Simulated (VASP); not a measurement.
# HfS2 in VASP: single point with HSE06

Aim: the single point of HfS2 with HSE06.

Everything below comes from runs of VASP 6.6.1. Logs are shortened: lines on timing, memory, paths and dates and some standing lists are left out, and cuts for length are marked.

### 1 The cell of the first run

The cell holds a slab with vacuum, 3 atoms: a = 3.525 Å, b = 3.525 Å, c = 24.720 Å, α = 90.00°, β = 90.00°, γ = 120.00°.

### 2 Single point, HSE06

File POSCAR:

```
HfS2
1.0
    3.5248774977      0.0000000000      0.0000000000
   -1.7624387488      3.0526334582      0.0000000000
    0.0000000000      0.0000000000     24.7200000000
S Hf
2 1
Direct
    0.3333333333      0.6666666667      0.5758663796
    0.0000000000      0.0000000000      0.6955253138
    0.6666666667      0.3333333333      0.6359544772
```

File INCAR.step1:

```
SYSTEM = HfS2
PREC = Accurate
ENCUT = 400
EDIFF = 1E-5
ISMEAR = 0
SIGMA = 0.04
LREAL = .False.
LASPH = .True.
NELM = 120
ALGO = Normal
ISIF = 2
LWAVE = .True.
LCHARG = .False.
LDIPOL = .True.
IDIPOL = 3
DIPOL = 0.5 0.5 0.636
GGA = PE
NBANDS = 18
GGA_COMPAT = .False.
NELMDL = -8
```

File INCAR.step2:

```
SYSTEM = HfS2
PREC = Accurate
ENCUT = 400
EDIFF = 1E-6
ISMEAR = 0
SIGMA = 0.04
LREAL = .False.
LASPH = .True.
NELM = 120
ALGO = Normal
ISIF = 2
LWAVE = .False.
LCHARG = .False.
LDIPOL = .True.
IDIPOL = 3
DIPOL = 0.5 0.5 0.636
GGA = PE
LHFCALC = .True.
HFSCREEN = 0.2079
PRECFOCK = Normal
ISTART = 1
NBANDS = 18
GGA_COMPAT = .False.
```

File KPOINTS:

```
regular mesh
0
Gamma
  6 6 1
  0 0 0
```

Potentials or basis: VASP PAW PBE potentials, release 64 (S, Hf_pv).

Run with:

```console
> cat potpaw_PBE.64/S/POTCAR potpaw_PBE.64/Hf_pv/POTCAR > POTCAR
> cp INCAR.step1 INCAR
> mpirun -np 1 vasp_std > vasp.out
> cp INCAR.step2 INCAR
> mpirun -np 1 vasp_std > vasp.out
```

OUTCAR:

```text
SYSTEM = HfS2
   PREC = Accurate
   ENCUT = 400
   EDIFF = 1E-6
   ISMEAR = 0
   LREAL = .False.
   LASPH = .True.
   NELM = 120
   ISIF = 2
   GGA = PE
   LHFCALC = .True.
   HFSCREEN = 0.2079
   PRECFOCK = Normal
   ISTART = 1

 ion  position               nearest neighbor table
   1  0.333  0.667  0.576-   3 2.52   3 2.52   3 2.52
   2  0.000  0.000  0.696-   3 2.51   3 2.51   3 2.51
   3  0.667  0.333  0.636-   2 2.51   2 2.51   2 2.51   1 2.52   1 2.52   1 2.52

  LATTYP: Found a hexagonal cell.
 ALAT       =     3.5248774977
 C/A-ratio  =     7.0130096765

  Lattice vectors:

 A1 = (   3.5248774977,   0.0000000000,   0.0000000000)
 A2 = (  -1.7624387488,   3.0526334582,   0.0000000000)
 A3 = (   0.0000000000,   0.0000000000,  24.7200000000)

Analysis of symmetry for initial positions (statically):
=====================================================================
 Subroutine PRICEL returns:
 Original cell was already a primitive cell.

 Routine SETGRP: Setting up the symmetry group for a
 hexagonal supercell.

 Subroutine GETGRP returns: Found  6 space group operations
 (whereof  6 operations were pure point group operations)
 out of a pool of 24 trial point group operations.

The static configuration has the point symmetry C_3v.

Analysis of symmetry for dynamics (positions and initial velocities):
=====================================================================
 Subroutine PRICEL returns:
 Original cell was already a primitive cell.

 Routine SETGRP: Setting up the symmetry group for a
 hexagonal supercell.

 Subroutine GETGRP returns: Found  6 space group operations
 (whereof  6 operations were pure point group operations)
 out of a pool of 24 trial point group operations.

The dynamic configuration has the point symmetry C_3v.

 Subroutine INISYM returns: Found  6 space group operations
 (whereof  6 operations are pure point group operations),
 and found     1 'primitive' translations

----------------------------------------------------------------------------------------

                                     Primitive cell

  volume of cell :     265.9911

  direct lattice vectors                    reciprocal lattice vectors
     3.524877498  0.000000000  0.000000000     0.283697802  0.163793003  0.000000000
    -1.762438749  3.052633458  0.000000000     0.000000000  0.327586005  0.000000000
     0.000000000  0.000000000 24.720000000     0.000000000  0.000000000  0.040453074

  length of vectors
     3.524877498  3.524877498 24.720000000     0.327586005  0.327586005  0.040453074

  position of ions in fractional coordinates (direct lattice)
     0.333333333  0.666666667  0.575866380
     0.000000000  0.000000000  0.695525314
     0.666666667  0.333333333  0.635954477

  ion indices of the primitive-cell ions
   primitive index   ion index
                 1           1
                 2           2
                 3           3

----------------------------------------------------------------------------------------

 KPOINTS: regular mesh

Automatic generation of k-mesh.
 Grid dimensions read from file:
 generate k-points for:    6    6    1

 Generating k-lattice:

  Cartesian coordinates                     Fractional coordinates (reciprocal lattice)
     0.047282967  0.027298834  0.000000000     0.166666667  0.000000000  0.000000000
     0.000000000  0.054597668  0.000000000     0.000000000  0.166666667  0.000000000
     0.000000000  0.000000000  0.040453074     0.000000000  0.000000000  1.000000000

  Length of vectors
     0.054597668  0.054597668  0.040453074

  Shift w.r.t. Gamma in fractional coordinates (k-lattice)
     0.000000000  0.000000000  0.000000000

 Subroutine IBZKPT returns following result:
 ===========================================

 Found      7 irreducible k-points:

 Following reciprocal coordinates:
            Coordinates               Weight
  0.000000  0.000000  0.000000      1.000000
  0.166667  0.000000  0.000000      6.000000
  0.333333  0.000000  0.000000      6.000000
  0.500000  0.000000  0.000000      3.000000
  0.166667  0.166667  0.000000      6.000000
  0.333333  0.166667  0.000000     12.000000
  0.333333  0.333333  0.000000      2.000000
   k-points           NKPTS =      7   k-points in BZ     NKDIM =     36   number of bands    NBANDS=     18
   number of dos      NEDOS =    301   number of ions     NIONS =      3
   total plane-waves  NPLWV =  93312
   dimension x,y,z NGX =    24 NGY =   24 NGZ =  162
   dimension x,y,z NGXF=    48 NGYF=   48 NGZF=  324
   ions per type =               2   1
   NGX,Y,Z   is equivalent  to a cutoff of  11.32, 11.32, 10.89 a.u.
   NGXF,Y,Z  is equivalent  to a cutoff of  22.64, 22.64, 21.79 a.u.
 SYSTEM =  HfS2
   PREC   = accura    normal or accurate (medium, high low for compatibility)
   ISTART =      1    job   : 0-new  1-cont  2-samecut
   ICHARG =      0    charge: 1-file 2-atom 10-const
   ISPIN  =      1    spin polarized calculation?
   LNONCOLLINEAR =      F non collinear calculations
   LSORBIT =      F    spin-orbit coupling
   LASPH  =      T    aspherical Exc in radial PAW
   ENCUT  =  400.0 eV  29.40 Ry    5.42 a.u.   5.75  5.75 40.31*2*pi/ulx,y,z
   NELM   =    120;   NELMIN=  2; NELMDL=  0     # of ELM steps
   EDIFF  = 0.1E-05   stopping-criterion for ELM
   LREAL  =      F    real-space projection
   EDIFFG = 0.1E-04   stopping-criterion for IOM
   NSW    =      0    number of steps for IOM
   IBRION =     -1    ionic relax: 0-MD 1-quasi-New 2-CG
   NFREE  =      0    steps in history (QN), initial steepest desc. (CG)
   ISIF   =      2    stress and relaxation
   ISYM   =      3    0-nonsym 1-usesym 2-fastsym
   POTIM  = 0.5000    time-step for ionic-motion
   TEBEG  =    0.0;   TEEND  =   0.0 temperature during run
   PSTRESS=    0.0 pullay stress
   NELECT =      22.0000    total number of electrons
   NUPDOWN=      -1.0000    fix difference up-down
   EMIN   =  10.00;   EMAX   =-10.00  energy-range for DOS
   EFERMI =   0.00;   METHOD = LEGACY
   ISMEAR =     0;   SIGMA  =   0.04  broadening in eV -4-tet -1-fermi 0-gaus
   EFERMI_NEDOS =   21; number of points for ismear=-14 and -15
   IALGO  =     38    algorithm
   IMIX   =      1    mixing-type and parameters
     AMIX     =   0.40;   BMIX     =  1.00
     AMIX_MAG =   1.60;   BMIX_MAG =  1.00
  volume/ion in A,a.u.               =      88.66       598.33
  Fermi-wavevector in a.u.,A,eV,Ry     =   0.713280  1.347904  6.922212  0.508768
  Thomas-Fermi vector in A             =   1.800876
   LORBIT       =      0    0 simple, 1 ext, 2 COOP (PROOUT), +10 PAW based schemes
   GGA     = PE    functional components
   LHFCALC =     T    Hartree Fock is set to
   PRECFOCK=normal    Normal, Fast or Accurate (Low or Medium for compatibility)
   ENCUT4O =  -1.0   cutoff for four orbital integrals eV
   NKREDX  =     1    reduce k-point grid by
   NKREDY  =     1    reduce k-point grid by
   NKREDZ  =     1    reduce k-point grid by
   AEXX    =    0.2500 exact exchange contribution
   HFSCREEN=    0.2079 screening length (either q_TF or 0.3 A-1)
   HFSCREENC=   0.2079 screening length for correlation (either q_TF or 0.3 A-1)
   ENCUTFOCK=  -1.0 apply spherical cutoff to Coloumb kernel
   IVDW    =     0    specifies the selected vdW correction
   LEPSILON=     F    determine dielectric tensor
   LRPA    =     F    only Hartree local field effects (RPA)
 non-spin polarized calculation
 Gauss-broadening in eV      SIGMA  =   0.04
  energy-cutoff  :      400.00
  volume of cell :      265.99
 maximum number of plane-waves:      4856
 NGX is ok and might be reduce to    24
  NGX = 18; NGY = 18; NGZ =126

 number of electron      21.9999994 magnetization

 dipolmoment           0.000000      0.000000     -0.002682 electrons x Angstroem

 Free energy of the ion-electron system (eV)
  ---------------------------------------------------
  ext. energy  EPLUGINS =         0.00000000
  ---------------------------------------------------
  free energy    TOTEN  =       -26.88617705 eV

  energy without entropy =      -26.88617705  energy(sigma->0) =      -26.88617705

 E-fermi :  -4.1356     XC(G=0):  -2.2745

 val. band max:       -4.3389313886   @ k =   0.0000   0.0000   0.0000
 cond. band min:      -2.6601009439   @ k =   0.5000   0.0000   0.0000
 fundamental gap:      1.6788304447
 Fermi energy:        -4.1356113933

 k-point     1 :       0.0000    0.0000    0.0000
  band No.  band energies     occupation
      1     -37.0385      2.00000
      2     -36.8797      2.00000
      3     -36.8797      2.00000
      4     -18.9347      2.00000
      5     -17.3450      2.00000
      6      -9.3145      2.00000
[... 10 lines left out ...]
     17       2.3623      0.00000
     18       2.3623      0.00000

 k-point     2 :       0.1667    0.0000    0.0000
  band No.  band energies     occupation
      1     -37.0230      2.00000
      2     -36.9588      2.00000
      3     -36.8975      2.00000
      4     -18.5551      2.00000
      5     -17.3492      2.00000
      6      -8.8950      2.00000
[... 10 lines left out ...]
     17       2.5645      0.00000
     18       2.8056      0.00000

 k-point     3 :       0.3333    0.0000    0.0000
  band No.  band energies     occupation
      1     -37.1136      2.00000
      2     -36.9913      2.00000
      3     -36.9326      2.00000
      4     -17.7812      2.00000
      5     -17.2642      2.00000
      6      -9.0652      2.00000
[... 10 lines left out ...]
     17       3.4047      0.00000
     18       3.9988      0.00000

 k-point     4 :       0.5000    0.0000    0.0000
  band No.  band energies     occupation
      1     -37.1889      2.00000
      2     -36.9756      2.00000
      3     -36.9499      2.00000
      4     -17.5966      2.00000
      5     -16.9233      2.00000
      6      -9.9808      2.00000
[... 10 lines left out ...]
     17       3.0992      0.00000
     18       4.5008      0.00000

 k-point     5 :       0.1667    0.1667    0.0000
  band No.  band energies     occupation
      1     -37.0603      2.00000
      2     -36.9999      2.00000
      3     -36.9388      2.00000
      4     -17.9362      2.00000
      5     -17.3455      2.00000
      6      -8.4083      2.00000
[... 10 lines left out ...]
     17       3.4871      0.00000
     18       3.8087      0.00000

 k-point     6 :       0.3333    0.1667    0.0000
  band No.  band energies     occupation
      1     -37.1492      2.00000
      2     -36.9916      2.00000
      3     -36.9756      2.00000
      4     -17.4424      2.00000
      5     -17.1038      2.00000
      6      -9.3852      2.00000
[... 10 lines left out ...]
     17       3.9800      0.00000
     18       4.5756      0.00000

 k-point     7 :       0.3333    0.3333    0.0000
  band No.  band energies     occupation
      1     -37.0945      2.00000
      2     -37.0933      2.00000
      3     -36.9687      2.00000
      4     -17.1740      2.00000
      5     -17.1151      2.00000
      6      -8.7184      2.00000
[... 10 lines left out ...]
     17       4.7456      0.00000
     18       5.8166      0.00000

------------------------ aborting loop because EDIFF is reached ----------------------------------------

 vacuum level on the upper side and lower side of the slab       (xc-potential included)        -0.021         0.023

  FORCE on cell =-STRESS in cart. coord.  units (eV):
  Direction    XX          YY          ZZ          XY          YZ          ZX
  --------------------------------------------------------------------------------------
  -------------------------------------------------------------------------------------
  Total        2.3076085      2.3076085     -0.1715108      0.0000000      0.0000000      0.0000000
  in kB       13.8997043     13.8997043     -1.0330822      0.0000000      0.0000000      0.0000000
  external PRESSURE =       8.9221088 kB  Pullay stress =       0.0000000 kB

 VOLUME and BASIS-vectors are now :
 -----------------------------------------------------------------------------
  energy-cutoff  :      400.00
  volume of cell :      265.99
      direct lattice vectors                 reciprocal lattice vectors
     3.524877498  0.000000000  0.000000000     0.283697802  0.163793003  0.000000000
    -1.762438749  3.052633458  0.000000000     0.000000000  0.327586005  0.000000000
     0.000000000  0.000000000 24.720000000     0.000000000  0.000000000  0.040453074

 POSITION                                       TOTAL-FORCE (eV/Angst)
 -----------------------------------------------------------------------------------
     -0.00000      2.03509     14.23542         0.000000      0.000000      0.112569
      0.00000      0.00000     17.19339         0.000000      0.000000      0.028802
      1.76244      1.01754     15.72079        -0.000000     -0.000000     -0.141371
 -----------------------------------------------------------------------------------
    total drift:                                0.000000     -0.000000     -0.000101

  FREE ENERGIE OF THE ION-ELECTRON SYSTEM (eV)
  ---------------------------------------------------
  free  energy   TOTEN  =       -26.8861770450 eV

  energy  without entropy=      -26.8861770450  energy(sigma->0) =      -26.88617705

 vacuum level on the upper side and lower side of the slab         2.346         2.392
```

Wall time 26 min (1 thread of AMD EPYC 7R43 (Zen 3), shared host); peak memory 0.36 GiB.

What came out:

* Free energy: -26.8862 eV
* Largest force: 0.141 eV/Å
* Band gap on the k mesh: 1.68 eV (least direct gap 2.90 eV)

Forces in eV/Å, atoms in the order of the input:
```
S    0.000  0.000  0.113
S    0.000  0.000  0.029
Hf   0.000  0.000 -0.141
```

Caveat: the PAW data sets were made with another functional, which shifts forces and pressure a little; spin-orbit coupling is left out, which moves the levels of the heavy elements.
